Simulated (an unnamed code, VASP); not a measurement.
## CdO in VASP and in the unnamed code

```
Cd O
1.0
     0.03753    2.34781    2.34781
     2.34781    0.03753    2.34781
     2.34781    2.34781    0.03753
Cd O
1 1
Direct
  0.00000 0.00000 0.00000
  0.50000 0.50000 0.50000
```

Change from the starting cell: strained cell.

Alike in both runs: functional PBEsol; k mesh 15 × 15 × 15; occupations gaussian, width 0.1 eV; no spin polarisation.

The unnamed code relaxed the structure, and its values are those at the end. VASP's run is a single point on that final structure, the one shown.

|  | VASP | unnamed code |
| --- | --- | --- |
| version | VASP 6.6.1 | unnamed code |
| potentials or method | VASP PAW PBE potentials, release 64 (Cd, O) | scalar-relativistic, plane waves, PAW |
| plane-wave cutoff (eV) | 600 | 420 |
| valence electrons in the cell | 18 | 26 |

```tsv
	VASP	unnamed code	unnamed code less VASP
gap on the k mesh at the Fermi level (eV)	none	none	-
pressure (GPa)	4.7	3.2	-1.48
```

VASP's potentials were made for PBE, not for PBEsol, and the unnamed code warns of the same on its side. A gap of «none» marks a metal or a gap that the smearing closes. With one functional, cell and mesh, what is left measures potentials, basis and numerics. VASP's potentials hold 18 valence electrons a cell and the unnamed code's 26, so a difference there can come from the potentials and not from the codes. The unnamed code's warnings: stress scf threshold loose.

Cost of the runs:

- unnamed code: 2.8 s of wall time on 4 threads of an AMD EPYC 7R43 (Zen 3), started by `dft run input.yaml --threads 4 --pin off --max-ram 10240MiB --backend cpu --events-out ev --progress --plain --runs-dir out`.

Each time is that of a single run on a shared host, so it is rough. The unnamed code's time covers its whole relaxation. The unnamed code was a development build.
